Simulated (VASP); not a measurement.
# LiCl (P6_3/mmc) in VASP: notebook

LiCl is run at these levels: HSE06+D3(BJ), PBE-based screened hybrid with 15 % exact exchange, HSE06; tasks: single point.

Program: VASP 6.6.1. These are calculated values, not measurements. Logs are shortened: lines on timing, memory, paths and dates and some standing lists are left out, and cuts for length are marked.

**1. The cell of the first run**

The structure is hexagonal, space group P6_3/mmc (No. 194). The conventional cell has a = 4.162 Å, b = 4.162 Å, c = 5.233 Å, α = 90.00°, β = 90.00°, γ = 120.00°. Li (site symmetry -6m2) has 5 Cl at 2.40 to 2.62 Å within 3.2 Å. Cl (site symmetry -6m2) has 5 Li at 2.40 to 2.62 Å within 3.2 Å.

**2. Single point, HSE06+D3(BJ)**

File POSCAR:

```
LiCl
1.0
    4.1618736060      0.0000000000      0.0000000000
   -2.0809368030      3.6042882701      0.0000000000
    0.0000000000      0.0000000000      5.2325458168
Li Cl
2 2
Direct
    0.3333333333      0.6666666667      0.2500000000
    0.6666666667      0.3333333333      0.7500000000
    0.6666666667      0.3333333333      0.2500000000
    0.3333333333      0.6666666667      0.7500000000
```

File INCAR.step1:

```
SYSTEM = LiCl
ALGO     = Normal         ! electronic algorithm
EDIFF    = 1E-5           ! SCF threshold, eV
ENCUT    = 520            ! plane-wave cutoff, eV
GGA      = PE             ! functional
ISIF     = 2              ! what is computed and relaxed
ISMEAR   = 0              ! smearing method
LASPH    = .True.         ! aspherical terms in the spheres
LCHARG   = .False.        ! write CHGCAR
LREAL    = .False.        ! projectors in reciprocal space
LWAVE    = .True.         ! write WAVECAR
NBANDS   = 18             ! bands
NELM     = 100            ! most SCF steps
PREC     = Accurate       ! precision mode
SIGMA    = 0.01           ! smearing width, eV
```

File INCAR.step2:

```
SYSTEM = LiCl
ALGO     = Normal         ! electronic algorithm
EDIFF    = 1E-6           ! SCF threshold, eV
ENCUT    = 520            ! plane-wave cutoff, eV
GGA      = PE             ! functional
HFSCREEN = 0.2079         ! screening, 1/A
ISIF     = 2              ! what is computed and relaxed
ISMEAR   = 0              ! smearing method
ISTART   = 1            
IVDW     = 12             ! dispersion correction
LASPH    = .True.         ! aspherical terms in the spheres
LCHARG   = .False.        ! write CHGCAR
LHFCALC  = .True.         ! exact exchange
LREAL    = .False.        ! projectors in reciprocal space
LWAVE    = .False.        ! write WAVECAR
NBANDS   = 18             ! bands
NELM     = 100            ! most SCF steps
PREC     = Accurate       ! precision mode
PRECFOCK = Normal       
SIGMA    = 0.01           ! smearing width, eV
VDW_A1   = 0.383        
VDW_A2   = 5.685        
VDW_S6   = 1.0          
VDW_S8   = 2.31
```

File KPOINTS:

```
k-points
0
Gamma
  6 6 2
  0 0 0
```

Potentials or basis: VASP PAW PBE potentials, release 64 (Li_sv, Cl).

Started as:

```console
$ cat potpaw_PBE.64/Li_sv/POTCAR potpaw_PBE.64/Cl/POTCAR > POTCAR
$ cp INCAR.step1 INCAR
$ mpirun -np 1 vasp_std > vasp.out
$ cp INCAR.step2 INCAR
$ mpirun -np 1 vasp_std > vasp.out
```

OUTCAR:

```text
SYSTEM = LiCl
   EDIFF = 1E-6
   ENCUT = 520
   GGA = PE
   HFSCREEN = 0.2079
   ISIF = 2
   ISMEAR = 0
   ISTART = 1
   IVDW = 12
   LASPH = .True.
   LHFCALC = .True.
   LREAL = .False.
   NELM = 100
   PREC = Accurate
   PRECFOCK = Normal
 IVDW          = 12

 ion  position               nearest neighbor table
   1  0.333  0.667  0.250-   3 2.40   3 2.40   3 2.40   4 2.62   4 2.62
   2  0.667  0.333  0.750-   4 2.40   4 2.40   4 2.40   3 2.62   3 2.62
   3  0.667  0.333  0.250-   1 2.40   1 2.40   1 2.40   2 2.62   2 2.62
   4  0.333  0.667  0.750-   2 2.40   2 2.40   2 2.40   1 2.62   1 2.62

  LATTYP: Found a hexagonal cell.
 ALAT       =     4.1618736060
 C/A-ratio  =     1.2572572625

  Lattice vectors:

 A1 = (   4.1618736060,   0.0000000000,   0.0000000000)
 A2 = (  -2.0809368030,   3.6042882701,   0.0000000000)
 A3 = (   0.0000000000,   0.0000000000,   5.2325458168)

Analysis of symmetry for initial positions (statically):
=====================================================================
 Subroutine PRICEL returns:
 Original cell was already a primitive cell.

 Routine SETGRP: Setting up the symmetry group for a
 hexagonal supercell.

 Subroutine GETGRP returns: Found 24 space group operations
 (whereof 12 operations were pure point group operations)
 out of a pool of 24 trial point group operations.

The static configuration has the point symmetry D_3d.
 The point group associated with its full space group is D_6h.

Analysis of symmetry for dynamics (positions and initial velocities):
=====================================================================
 Subroutine PRICEL returns:
 Original cell was already a primitive cell.

 Routine SETGRP: Setting up the symmetry group for a
 hexagonal supercell.

 Subroutine GETGRP returns: Found 24 space group operations
 (whereof 12 operations were pure point group operations)
 out of a pool of 24 trial point group operations.

The dynamic configuration has the point symmetry D_3d.
 The point group associated with its full space group is D_6h.

 Subroutine INISYM returns: Found 24 space group operations
 (whereof 12 operations are pure point group operations),
 and found     1 'primitive' translations

----------------------------------------------------------------------------------------

                                     Primitive cell

  volume of cell :      78.4913

  direct lattice vectors                    reciprocal lattice vectors
     4.161873606  0.000000000  0.000000000     0.240276398  0.138723643  0.000000000
    -2.080936803  3.604288270  0.000000000     0.000000000  0.277447286  0.000000000
     0.000000000  0.000000000  5.232545817     0.000000000  0.000000000  0.191111561

  length of vectors
     4.161873606  4.161873606  5.232545817     0.277447286  0.277447286  0.191111561

  position of ions in fractional coordinates (direct lattice)
     0.333333333  0.666666667  0.250000000
     0.666666667  0.333333333  0.750000000
     0.666666667  0.333333333  0.250000000
     0.333333333  0.666666667  0.750000000

  ion indices of the primitive-cell ions
   primitive index   ion index
                 1           1
                 2           2
                 3           3
                 4           4

----------------------------------------------------------------------------------------

 KPOINTS: k-points

Automatic generation of k-mesh.
 Grid dimensions read from file:
 generate k-points for:    6    6    2

 Generating k-lattice:

  Cartesian coordinates                     Fractional coordinates (reciprocal lattice)
     0.040046066  0.023120607  0.000000000     0.166666667  0.000000000  0.000000000
     0.000000000  0.046241214  0.000000000     0.000000000  0.166666667  0.000000000
     0.000000000  0.000000000  0.095555781     0.000000000  0.000000000  0.500000000

  Length of vectors
     0.046241214  0.046241214  0.095555781

  Shift w.r.t. Gamma in fractional coordinates (k-lattice)
     0.000000000  0.000000000  0.000000000

 Subroutine IBZKPT returns following result:
 ===========================================

 Found     14 irreducible k-points:

 Following reciprocal coordinates:
            Coordinates               Weight
  0.000000  0.000000  0.000000      1.000000
  0.166667  0.000000  0.000000      6.000000
  0.333333  0.000000  0.000000      6.000000
  0.500000 -0.000000  0.000000      3.000000
  0.166667  0.166667  0.000000      6.000000
  0.333333  0.166667  0.000000     12.000000
  0.333333  0.333333  0.000000      2.000000
  0.000000  0.000000  0.500000      1.000000
  0.166667  0.000000  0.500000      6.000000
  0.333333  0.000000  0.500000      6.000000
  0.500000 -0.000000  0.500000      3.000000
  0.166667  0.166667  0.500000      6.000000
  0.333333  0.166667  0.500000     12.000000
  0.333333  0.333333  0.500000      2.000000
   k-points           NKPTS =     14   k-points in BZ     NKDIM =     72   number of bands    NBANDS=     18
   number of dos      NEDOS =    301   number of ions     NIONS =      4
   total plane-waves  NPLWV =  40960
   dimension x,y,z NGX =    32 NGY =   32 NGZ =   40
   dimension x,y,z NGXF=    64 NGYF=   64 NGZF=   80
   ions per type =               2   2
   NGX,Y,Z   is equivalent  to a cutoff of  12.78, 12.78, 12.71 a.u.
   NGXF,Y,Z  is equivalent  to a cutoff of  25.56, 25.56, 25.42 a.u.
 SYSTEM =  LiCl
   PREC   = accura    normal or accurate (medium, high low for compatibility)
   ISTART =      1    job   : 0-new  1-cont  2-samecut
   ICHARG =      0    charge: 1-file 2-atom 10-const
   ISPIN  =      1    spin polarized calculation?
   LNONCOLLINEAR =      F non collinear calculations
   LSORBIT =      F    spin-orbit coupling
   LASPH  =      T    aspherical Exc in radial PAW
   ENCUT  =  520.0 eV  38.22 Ry    6.18 a.u.   7.74  7.74  9.73*2*pi/ulx,y,z
   NELM   =    100;   NELMIN=  2; NELMDL=  0     # of ELM steps
   EDIFF  = 0.1E-05   stopping-criterion for ELM
   LREAL  =      F    real-space projection
   EDIFFG = 0.1E-04   stopping-criterion for IOM
   NSW    =      0    number of steps for IOM
   IBRION =     -1    ionic relax: 0-MD 1-quasi-New 2-CG
   NFREE  =      0    steps in history (QN), initial steepest desc. (CG)
   ISIF   =      2    stress and relaxation
   ISYM   =      3    0-nonsym 1-usesym 2-fastsym
   POTIM  = 0.5000    time-step for ionic-motion
   TEBEG  =    0.0;   TEEND  =   0.0 temperature during run
   PSTRESS=    0.0 pullay stress
   NELECT =      20.0000    total number of electrons
   NUPDOWN=      -1.0000    fix difference up-down
   EMIN   =  10.00;   EMAX   =-10.00  energy-range for DOS
   EFERMI =   0.00;   METHOD = LEGACY
   ISMEAR =     0;   SIGMA  =   0.01  broadening in eV -4-tet -1-fermi 0-gaus
   EFERMI_NEDOS =   21; number of points for ismear=-14 and -15
   IALGO  =     38    algorithm
   IMIX   =      1    mixing-type and parameters
     AMIX     =   0.40;   BMIX     =  1.00
     AMIX_MAG =   1.60;   BMIX_MAG =  1.00
  volume/ion in A,a.u.               =      19.62       132.42
  Fermi-wavevector in a.u.,A,eV,Ry     =   1.037873  1.961296 14.655938  1.077181
  Thomas-Fermi vector in A             =   2.172331
   LORBIT       =      0    0 simple, 1 ext, 2 COOP (PROOUT), +10 PAW based schemes
   GGA     = PE    functional components
   LHFCALC =     T    Hartree Fock is set to
   PRECFOCK=normal    Normal, Fast or Accurate (Low or Medium for compatibility)
   ENCUT4O =  -1.0   cutoff for four orbital integrals eV
   NKREDX  =     1    reduce k-point grid by
   NKREDY  =     1    reduce k-point grid by
   NKREDZ  =     1    reduce k-point grid by
   AEXX    =    0.2500 exact exchange contribution
   HFSCREEN=    0.2079 screening length (either q_TF or 0.3 A-1)
   HFSCREENC=   0.2079 screening length for correlation (either q_TF or 0.3 A-1)
   ENCUTFOCK=  -1.0 apply spherical cutoff to Coloumb kernel
   IVDW    =    12    specifies the selected vdW correction
   LEPSILON=     F    determine dielectric tensor
   LRPA    =     F    only Hartree local field effects (RPA)
 non-spin polarized calculation
 Gauss-broadening in eV      SIGMA  =   0.01
  energy-cutoff  :      520.00
  volume of cell :       78.49
 maximum number of plane-waves:      2149
 NGX is ok and might be reduce to    32

 number of electron      19.9999992 magnetization

 Free energy of the ion-electron system (eV)
  ---------------------------------------------------
  ext. energy  EPLUGINS =         0.00000000
  ---------------------------------------------------
  free energy    TOTEN  =       -16.92105858 eV

  energy without entropy =      -16.92105858  energy(sigma->0) =      -16.92105858

 E-fermi :  -1.2094     XC(G=0):  -6.6022

 val. band max:       -1.2989591578   @ k =   0.0000   0.0000   0.0000
 cond. band min:       5.6486718141   @ k =   0.0000   0.0000   0.0000
 fundamental gap:      6.9476309719
 Fermi energy:        -1.2093822570

 k-point     1 :       0.0000    0.0000    0.0000
  band No.  band energies     occupation
      1     -47.5730      2.00000
      2     -47.5686      2.00000
      3     -15.9053      2.00000
      4     -15.1079      2.00000
      5      -4.2980      2.00000
      6      -2.7825      2.00000
[... 10 lines left out ...]
     17      11.9213      0.00000
     18      12.0727      0.00000

 k-point     2 :       0.1667    0.0000    0.0000
  band No.  band energies     occupation
      1     -47.5726      2.00000
      2     -47.5687      2.00000
      3     -15.8411      2.00000
      4     -15.1360      2.00000
      5      -4.1272      2.00000
      6      -3.0091      2.00000
[... 10 lines left out ...]
     17      10.9236      0.00000
     18      11.5010      0.00000

 k-point     3 :       0.3333    0.0000    0.0000
  band No.  band energies     occupation
      1     -47.5717      2.00000
      2     -47.5691      2.00000
      3     -15.6820      2.00000
      4     -15.2216      2.00000
      5      -3.6762      2.00000
      6      -3.4874      2.00000
[... 10 lines left out ...]
     17      11.2044      0.00000
     18      11.9470      0.00000

 k-point     4 :       0.5000   -0.0000    0.0000
  band No.  band energies     occupation
      1     -47.5710      2.00000
      2     -47.5696      2.00000
      3     -15.5610      2.00000
      4     -15.3054      2.00000
      5      -3.7265      2.00000
      6      -3.3284      2.00000
[... 165 lines left out ...]
      4     -15.4779      2.00000
      5      -3.6279      2.00000
      6      -3.6279      2.00000
[... 10 lines left out ...]
     17      11.1677      0.00000
     18      11.1677      0.00000

 k-point    13 :       0.3333    0.1667    0.5000
  band No.  band energies     occupation
      1     -47.5705      2.00000
      2     -47.5705      2.00000
      3     -15.4393      2.00000
      4     -15.4393      2.00000
      5      -3.8890      2.00000
      6      -3.8890      2.00000
[... 10 lines left out ...]
     17      12.2083      0.00000
     18      12.2083      0.00000

 k-point    14 :       0.3333    0.3333    0.5000
  band No.  band energies     occupation
      1     -47.5704      2.00000
      2     -47.5704      2.00000
      3     -15.4262      2.00000
      4     -15.4262      2.00000
      5      -3.8243      2.00000
      6      -3.8243      2.00000
[... 10 lines left out ...]
     17      12.1635      0.00000
     18      12.1636      0.00000

------------------------ aborting loop because EDIFF is reached ----------------------------------------

 Edisp (eV)   -0.83393

 E8    (eV) :    -0.4887

  FORCE on cell =-STRESS in cart. coord.  units (eV):
  Direction    XX          YY          ZZ          XY          YZ          ZX
  --------------------------------------------------------------------------------------
  -------------------------------------------------------------------------------------
  Total      -0.90670    -0.90670    -0.79691    -0.00000     0.00000     0.00000
  in kB     -18.50772   -18.50772   -16.26670    -0.00000     0.00000     0.00000
  external pressure =      -17.76 kB  Pullay stress =        0.00 kB

 VOLUME and BASIS-vectors are now :
 -----------------------------------------------------------------------------
  energy-cutoff  :      520.00
  volume of cell :       78.49
      direct lattice vectors                 reciprocal lattice vectors
     4.161873606  0.000000000  0.000000000     0.240276398  0.138723643  0.000000000
    -2.080936803  3.604288270  0.000000000     0.000000000  0.277447286  0.000000000
     0.000000000  0.000000000  5.232545817     0.000000000  0.000000000  0.191111561

 POSITION                                       TOTAL-FORCE (eV/Angst)
 -----------------------------------------------------------------------------------
     -0.00000      2.40286      1.30814        -0.000000     -0.000000     -0.000000
      2.08094      1.20143      3.92441         0.000000     -0.000000     -0.000000
      2.08094      1.20143      1.30814         0.000000      0.000000     -0.000000
     -0.00000      2.40286      3.92441        -0.000000      0.000000      0.000000
 -----------------------------------------------------------------------------------
    total drift:                                0.000000     -0.000000     -0.000000

  FREE ENERGIE OF THE ION-ELECTRON SYSTEM (eV)
  ---------------------------------------------------
  free  energy   TOTEN  =       -17.7549923299 eV

  energy  without entropy=      -17.7549923299  energy(sigma->0) =      -17.75499233
```

Run time: 12 min. Hardware: 1 thread of Intel Xeon Platinum 8259CL at 2.50GHz (Skylake/Cascade Lake), shared host; peak memory 0.31 GiB.

What came out:

```
Free energy                : -17.7550 eV
Band gap on the k mesh     : 6.95 eV
Dispersion energy per atom : -0.208 eV
```

Caveat: the k points lie up to 0.60 Å⁻¹ apart; the cutoff is under 1.25 times the usual one of these potentials, so pressure, stress and relaxed cells hold a basis-set (Pulay) error; the PAW data sets were made with another functional, which shifts forces and pressure a little.

[end of part 1 of 2]
